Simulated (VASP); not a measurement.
## AlGa3N4: relaxation of cell and atoms with PBE

AlGa3N4:

```xyz
8
Lattice="-2.0927 2.0927 4.1853 2.0927 -2.0927 4.1853 2.0927 2.0927 -4.1853" Properties=species:S:1:pos:R:3 pbc="T T T"
Al    0.0000    0.0000    0.0000
N     1.0463    1.0463    1.0463
N     1.0463   -1.0463    3.1390
N     1.0463    1.0463    5.2317
N    -1.0463    1.0463    3.1390
Ga    0.0000    2.0927    2.0927
Ga    0.0000    0.0000    4.1853
Ga    2.0927    0.0000    2.0927
```

| Quantity | Value |
| --- | --- |
| Program | VASP 6.6.1 |
| Task | relaxation of cell and atoms |
| Functional | PBE |
| Potentials or basis | VASP PAW PBE potentials, release 64 (Al, N, Ga_d) |
| Cutoff | 600 eV |
| k mesh | 8 × 8 × 8 |
| Occupations | fermi-dirac, width 0.02 eV |
| Spin | no spin polarisation |
| Dipole correction | no |
| Further INCAR settings | ALGO = Normal; EDIFF = 1e-06; IBRION = 2; EDIFFG = -0.005; NSW = 80; ISIF = 3 |

* Relaxed volume: 11.48 Å³/atom
* Relaxed cell: a = 5.525 Å, b = 5.525 Å, c = 5.525 Å, α = 131.80°, β = 131.80°, γ = 70.55°
* Space group after relaxing (to 0.05 Å): I-42m (No. 121)
* Energy gained by relaxing: 398.1 meV/atom
* Ionic steps: 12
* Pressure after relaxing: 0.0 GPa
* Band gap on the k mesh: 2.14 eV, direct

Forces on the atoms (eV/Å):
```
Al   0.000  0.000  0.000
N   -0.001 -0.001  0.000
N    0.001 -0.001  0.000
N    0.001  0.001  0.000
N   -0.001  0.001  0.000
Ga   0.000  0.000  0.000
Ga   0.000  0.000  0.000
Ga   0.000  0.000  0.000
```

Step by step:
| step | energy change (eV) | largest force (eV/Å) | pressure (GPa) | volume (Å³) |
| --- | --- | --- | --- | --- |
| 1 | 0.0000 | 1.6222 | 64.44 | 73.31 |
| 2 | -0.2013 | 0.3106 | -26.88 | 119.79 |
| 3 | -3.1768 | 0.1109 | -2.07 | 92.90 |
| 4 | -3.1826 | 0.1335 | -0.60 | 92.14 |
| 5 | -3.1828 | 0.1473 | 0.24 | 91.73 |
| 6 | -3.1847 | 0.0273 | 0.41 | 91.64 |
| 7 | -3.1847 | 0.0138 | 0.37 | 91.63 |
| 8 | -3.1849 | 0.0045 | -0.40 | 91.95 |
| 9 | -3.1850 | 0.0085 | 0.00 | 91.83 |
| 10 | -3.1850 | 0.0076 | 0.00 | 91.83 |
| 11 | -3.1850 | 0.0069 | -0.02 | 91.84 |
| 12 | -3.1850 | 0.0020 | 0.00 | 91.83 |

Final structure:
```
CELL_PARAMETERS angstrom
-2.25606 2.25606 4.51060
2.25606 -2.25606 4.51060
2.25606 2.25606 -4.51060
ATOMIC_POSITIONS crystal
Al 0.00000 0.00000 0.00000
N 0.36536 0.36536 0.48654
N 0.12118 0.63464 0.00000
N 0.87882 0.87882 0.51346
N 0.63464 0.12118 0.00000
Ga 0.75000 0.25000 0.50000
Ga 0.50000 0.50000 0.00000
Ga 0.25000 0.75000 0.50000
```

Levels at points of the mesh, in eV from the valence-band top:
| k point | band 29 | band 30 | band 31 | band 32 | band 33 | band 34 |
| --- | --- | --- | --- | --- | --- | --- |
| (0.00, 0.00, 0.00) | -0.04 | 0.00 | 0.00 | 2.14 | 3.43 | 6.19 |
| (0.50, 0.00, 0.00) | -1.81 | -0.99 | -0.79 | 5.48 | 5.48 | 6.37 |
| (0.50, 0.50, 0.00) | -0.85 | -0.69 | -0.62 | 4.76 | 5.13 | 6.59 |
| (0.50, 0.50, 0.50) | -1.45 | -1.17 | -1.17 | 3.41 | 3.41 | 4.71 |

Wall time 33 min on 1 thread of Intel(R) Xeon(R) Platinum 8175M CPU @ 2.50GHz (Skylake/Cascade Lake), with other jobs on the host, peak memory 0.39 GiB.

Caveat: the volume moved by over 15 % at a fixed basis, so the end points are rough. A k mesh can miss the band edges.
